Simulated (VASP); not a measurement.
# SnSO in VASP: further runs

Runs on SnSO. Level: r2SCAN. Tasks: single point.

Everything below comes from runs of VASP 6.6.1. Logs are shortened: lines on timing, memory, paths and dates and some standing lists are left out, and cuts for length are marked.

## (1) The cell of the first run

The cell holds a slab with vacuum, 3 atoms: a = 3.290 Å, b = 3.290 Å, c = 29.111 Å, α = 90.00°, β = 90.00°, γ = 120.00°.

## (2) Single point, r2SCAN (strain -4.0%)

Input file POSCAR:

```
SnSO
1.0
    3.2901790327      0.0000000000      0.0000000000
   -1.6450895163      2.8493786253      0.0000000000
    0.0000000000      0.0000000000     29.1107887816
Sn O S
1 1 1
Direct
    0.0000000000      0.0000000000      0.3159230548
    0.3333333333      0.6666666667      0.3496407984
    0.6666666667      0.3333333333      0.2619273324
```

Input file INCAR.step1:

```
PREC     = Accurate       # precision mode
ENCUT    = 520            # plane-wave cutoff, eV
ISMEAR   = 0              # smearing method
SIGMA    = 0.01           # smearing width, eV
LREAL    = F              # projectors in reciprocal space
LASPH    = T              # aspherical terms in the spheres
NELM     = 60             # most SCF steps
LDIPOL   = T            
IDIPOL   = 3            
DIPOL    = 0.5 0.5 0.309
NBANDS   = 20             # bands
GGA      = PE             # functional
ALGO     = Normal         # electronic algorithm
EDIFF    = 1E-4           # SCF threshold, eV
LWAVE    = T              # write WAVECAR
LCHARG   = F              # write CHGCAR
```

Input file INCAR.step2:

```
PREC     = Accurate       # precision mode
ENCUT    = 520            # plane-wave cutoff, eV
EDIFF    = 1E-6           # SCF threshold, eV
ISMEAR   = 0              # smearing method
SIGMA    = 0.01           # smearing width, eV
LREAL    = F              # projectors in reciprocal space
LASPH    = T              # aspherical terms in the spheres
NELM     = 60             # most SCF steps
ALGO     = Normal         # electronic algorithm
ISIF     = 2              # what is computed and relaxed
LWAVE    = F              # write WAVECAR
LCHARG   = T              # write CHGCAR
LDIPOL   = T            
IDIPOL   = 3            
DIPOL    = 0.5 0.5 0.309
METAGGA  = R2SCAN         # meta-GGA
LMIXTAU  = T            
LELF     = T              # ELF
LVHAR    = T            
LVACPOTAV= T            
NBANDS   = 20             # bands
ISTART   = 1
```

Input file KPOINTS:

```
Automatic mesh
0
Gamma
  12 12 1
```

Potentials or basis: VASP PAW PBE potentials, release 64 (Sn_d, O, S).

Run with:

```sh
cat potpaw_PBE.64/Sn_d/POTCAR potpaw_PBE.64/O/POTCAR potpaw_PBE.64/S/POTCAR > POTCAR
cp INCAR.step1 INCAR
mpirun -np 1 vasp_std > vasp.out
cp INCAR.step2 INCAR
mpirun -np 1 vasp_std > vasp.out
```

OUTCAR:

```text
PREC = Accurate
   ENCUT = 520
   EDIFF = 1E-6
   ISMEAR = 0
   LREAL = F
   LASPH = T
   NELM = 60
   ISIF = 2
   METAGGA = R2SCAN
   ISTART = 1

 ion  position               nearest neighbor table
   1  0.000  0.000  0.316-   2 2.14   2 2.14   2 2.14   3 2.47   3 2.47   3 2.47
   2  0.333  0.667  0.350-   1 2.14   1 2.14   1 2.14
   3  0.667  0.333  0.262-   1 2.47   1 2.47   1 2.47

  LATTYP: Found a hexagonal cell.
 ALAT       =     3.2901790327
 C/A-ratio  =     8.8477825955

  Lattice vectors:

 A1 = (   3.2901790327,   0.0000000000,   0.0000000000)
 A2 = (  -1.6450895163,   2.8493786253,   0.0000000000)
 A3 = (   0.0000000000,   0.0000000000,  29.1107887816)

Analysis of symmetry for initial positions (statically):
=====================================================================
 Subroutine PRICEL returns:
 Original cell was already a primitive cell.

 Routine SETGRP: Setting up the symmetry group for a
 hexagonal supercell.

 Subroutine GETGRP returns: Found  6 space group operations
 (whereof  6 operations were pure point group operations)
 out of a pool of 24 trial point group operations.

The static configuration has the point symmetry C_3v.

Analysis of symmetry for dynamics (positions and initial velocities):
=====================================================================
 Subroutine PRICEL returns:
 Original cell was already a primitive cell.

 Routine SETGRP: Setting up the symmetry group for a
 hexagonal supercell.

 Subroutine GETGRP returns: Found  6 space group operations
 (whereof  6 operations were pure point group operations)
 out of a pool of 24 trial point group operations.

The dynamic configuration has the point symmetry C_3v.

 Subroutine INISYM returns: Found  6 space group operations
 (whereof  6 operations are pure point group operations),
 and found     1 'primitive' translations

----------------------------------------------------------------------------------------

                                     Primitive cell

  volume of cell :     272.9126

  direct lattice vectors                    reciprocal lattice vectors
     3.290179033  0.000000000  0.000000000     0.303934828  0.175476855  0.000000000
    -1.645089516  2.849378625  0.000000000     0.000000000  0.350953710  0.000000000
     0.000000000  0.000000000 29.110788782     0.000000000  0.000000000  0.034351525

  length of vectors
     3.290179033  3.290179033 29.110788782     0.350953710  0.350953710  0.034351525

  position of ions in fractional coordinates (direct lattice)
     0.000000000  0.000000000  0.315923055
[... 79 lines left out ...]
   NFREE  =      0    steps in history (QN), initial steepest desc. (CG)
   ISIF   =      2    stress and relaxation
   ISYM   =      2    0-nonsym 1-usesym 2-fastsym
   POTIM  = 0.5000    time-step for ionic-motion
   TEBEG  =    0.0;   TEEND  =   0.0 temperature during run
   PSTRESS=    0.0 pullay stress
   NELECT =      26.0000    total number of electrons
   NUPDOWN=      -1.0000    fix difference up-down
   EMIN   =  10.00;   EMAX   =-10.00  energy-range for DOS
   EFERMI =   0.00;   METHOD = LEGACY
   ISMEAR =     0;   SIGMA  =   0.01  broadening in eV -4-tet -1-fermi 0-gaus
   EFERMI_NEDOS =   21; number of points for ismear=-14 and -15
   IALGO  =     38    algorithm
   IMIX   =      4    mixing-type and parameters
     AMIX     =   0.40;   BMIX     =  1.00
     AMIX_MAG =   1.60;   BMIX_MAG =  1.00
  volume/ion in A,a.u.               =      90.97       613.90
  Fermi-wavevector in a.u.,A,eV,Ry     =   0.747695  1.412939  7.606316  0.559048
  Thomas-Fermi vector in A             =   1.843810
   LORBIT       =      0    0 simple, 1 ext, 2 COOP (PROOUT), +10 PAW based schemes
   METAGGA = R2SCAN    functional components
   LHFCALC =     F    Hartree Fock is set to
   AEXX    =    0.0000 exact exchange contribution
   IVDW    =     0    specifies the selected vdW correction
   LEPSILON=     F    determine dielectric tensor
   LRPA    =     F    only Hartree local field effects (RPA)
 non-spin polarized calculation
 Gauss-broadening in eV      SIGMA  =   0.01
  energy-cutoff  :      520.00
  volume of cell :      272.91
 maximum number of plane-waves:      7404
   NGX = 13   NGY = 13   NGZ =109

 number of electron      26.0000016 magnetization

 dipolmoment           0.000000      0.000000      0.003642 electrons x Angstroem

 Free energy of the ion-electron system (eV)
  ---------------------------------------------------
  ext. energy  EPLUGINS =         0.00000000
  ---------------------------------------------------
  free energy    TOTEN  =       -41.16293652 eV

  energy without entropy =      -41.16293652  energy(sigma->0) =      -41.16293652

 E-fermi :  -3.6425     XC(G=0):  -2.2185

 val. band max:       -3.7295588132   @ k =   0.0000   0.0000   0.0000
 cond. band min:      -2.7863872290   @ k =   0.0000   0.0000   0.0000
 fundamental gap:      0.9431715842
 Fermi energy:        -3.6425089905

 k-point     1 :       0.0000    0.0000    0.0000
  band No.  band energies     occupation
      1     -26.3056      2.00000
      2     -26.2609      2.00000
      3     -26.2608      2.00000
      4     -26.0692      2.00000
      5     -26.0691      2.00000
      6     -24.1971      2.00000
[... 426 lines left out ...]
     19       6.9451      0.00000
     20       7.2526      0.00000

------------------------ aborting loop because EDIFF is reached ----------------------------------------

 vacuum level on the upper side and lower side of the slab       (xc-potential included)        -0.005        -0.054

  FORCE on cell =-STRESS in cart. coord.  units (eV):
  Direction    XX          YY          ZZ          XY          YZ          ZX
  --------------------------------------------------------------------------------------
  -------------------------------------------------------------------------------------
  Total        3.8661789      3.8661789      0.0250785      0.0000000      0.0000000      0.0000000
  in kB       22.6970210     22.6970210      0.1472273      0.0000000      0.0000000      0.0000000
  external PRESSURE =      15.1804231 kB  Pullay stress =       0.0000000 kB

 VOLUME and BASIS-vectors are now :
 -----------------------------------------------------------------------------
  energy-cutoff  :      520.00
  volume of cell :      272.91
      direct lattice vectors                 reciprocal lattice vectors
     3.290179033  0.000000000  0.000000000     0.303934828  0.175476855  0.000000000
    -1.645089516  2.849378625  0.000000000     0.000000000  0.350953710  0.000000000
     0.000000000  0.000000000 29.110788782     0.000000000  0.000000000  0.034351525

 POSITION                                       TOTAL-FORCE (eV/Angst)
 -----------------------------------------------------------------------------------
      0.00000      0.00000      9.19677        -0.000000     -0.000000     -0.109468
     -0.00000      1.89959     10.17832         0.000000      0.000000      0.095883
      1.64509      0.94979      7.62491         0.000000      0.000000      0.013584
 -----------------------------------------------------------------------------------
    total drift:                               -0.000000      0.000000     -0.000352

  FREE ENERGIE OF THE ION-ELECTRON SYSTEM (eV)
  ---------------------------------------------------
  free  energy   TOTEN  =       -41.1629365245 eV

  energy  without entropy=      -41.1629365245  energy(sigma->0) =      -41.16293652

 vacuum level on the upper side and lower side of the slab         2.304         2.234
```

Wall time 4.8 min (1 thread of Intel Xeon 6975P-C (Granite Rapids), shared host); peak memory 0.45 GiB.

Results:

* Free energy: -41.1629 eV
* Largest force: 0.109 eV/Å
* Band gap on the k mesh: 0.94 eV
* Ionisation potential of the upper face: 6.03 eV

Forces in eV/Å, atoms in the order of the input:
```
Sn   0.000  0.000 -0.109
O    0.000  0.000  0.096
S    0.000  0.000  0.014
```

Levels at points of the mesh, in eV from the valence-band top:
```
           k point  band 11  band 12  band 13  band 14  band 15  band 16
(0.00, 0.00, 0.00)    -2.76     0.00     0.00     0.94     5.66     6.00
(0.50, 0.00, 0.00)    -3.67    -2.04    -1.07     1.96     5.17     7.02
```

Caveat: the cell differs from its parent crystal (strain -4.0%); the PAW data sets were made with another functional, which shifts forces and pressure a little; spin-orbit coupling is left out, which moves the levels of the heavy elements.

[end of part 1 of 2]
